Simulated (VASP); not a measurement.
Wanted: the native input for a VASP 6.6.1 run.

```yaml
Task: single point
Functional: PBEsol
Potentials_or_basis: VASP PAW PBE potentials, release 64 (Ti_sv)
Cutoff: 500 eV
k_mesh: 20 × 20 × 20
Occupations: gaussian, width 0.15 eV
Spin: no spin polarisation
Dipole_correction: no
Further_INCAR_settings: ALGO = Normal; EDIFF = 1e-06; NBANDS = 12
```

The structure of Ti lies in POSCAR:

```
Ti
1.0
   -1.5589500000      1.5589500000      1.5589500000
    1.5589500000     -1.5589500000      1.5589500000
    1.5589500000      1.5589500000     -1.5589500000
Ti
1
Direct
    0.0000000000      0.0000000000      0.0000000000
```

This isn't the form of Ti at room conditions, which is hcp.

This cell differs from its parent crystal: strain -0.050 along x and y, -0.050 along z.

These files were run (other wordings do the same):

INCAR

```
SYSTEM = Ti
ALGO = Normal ; EDIFF = 1E-6
ENCUT = 500 ; GGA = PS
GGA_COMPAT = .False. ; ISIF = 2
ISMEAR = 0 ; LASPH = .True.
LCHARG = .False. ; LREAL = .False.
LWAVE = .False. ; NBANDS = 12
NELM = 120 ; PREC = Accurate
SIGMA = 0.15
```

KPOINTS

```
k-points
0
Gamma
  20 20 20
  0 0 0
```

Potentials or basis: VASP PAW PBE potentials, release 64 (Ti_sv).

Run with:

```console
$ cat potpaw_PBE.64/Ti_sv/POTCAR > POTCAR
$ mpirun -np 1 vasp_std > vasp.out
```

It gave:

```
Pressure               : 10.9 GPa
Band gap on the k mesh : zero (bands 6 and 7 overlap by 1.87 eV)
```

Caveat: the cell differs from its parent crystal (strain -0.050 along x and y, -0.050 along z); the cell stands under pressure; the PAW data sets were made with another functional, which shifts forces and pressure a little.

Run time: 33 s on 1 thread of Intel(R) Xeon(R) Processor (Emerald Rapids), on a shared host, peak memory 0.16 GiB.
